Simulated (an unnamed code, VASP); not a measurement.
# Two plane-wave programs on GaP

```
CELL_PARAMETERS angstrom
3.88110 0.00000 0.00000
-1.94055 3.36113 0.00000
0.00000 0.00000 18.29081
ATOMIC_POSITIONS crystal
Ga 0.33333 0.66667 0.26764
Ga 0.66667 0.33333 0.47296
P 0.66667 0.33333 0.24603
P 0.00000 0.00000 0.45134
```

Alike in both runs: task single point; functional PBE; dispersion D3(BJ); k mesh 9 × 9 × 1; occupations gaussian, width 0.05 eV; no spin polarisation.

|  | VASP | unnamed code |
| --- | --- | --- |
| version | VASP 6.6.1 | unnamed code |
| potentials or method | VASP PAW PBE potentials, release 64 (Ga_d, P), cutoff 400 eV | scalar-relativistic, plane waves, PAW |
| valence electrons in the cell | 36 | 36 |

|  | VASP | unnamed code | unnamed code less VASP |
| --- | --- | --- | --- |
| gap on the k mesh at the Fermi level (eV) | 1.41 | 1.39 | -0.014 |
| least direct gap on the mesh (eV) | 1.71 | 1.70 | -0.004 |
| rms of the force components (eV/Å) | 0.026 | 0.026 | -0.0008 |

How long it took:

|  | VASP | unnamed code |
| --- | --- | --- |
| wall time | not given | 2.1 s |
| run on | 1 core | 4 threads |
| processor | Intel Xeon 6975P-C (Granite Rapids) | Arm Neoverse V1 |
| launch command | `mpirun -np 1 vasp_std > vasp.out` | `dft run input.yaml --threads 4 --pin off --max-ram 12288MiB --backend cpu --events-out ev --progress --plain --runs-dir out` |

Each time is that of a single run on a shared host, so it is rough. A run may also have computed things that aren't shown. The unnamed code was a development build.
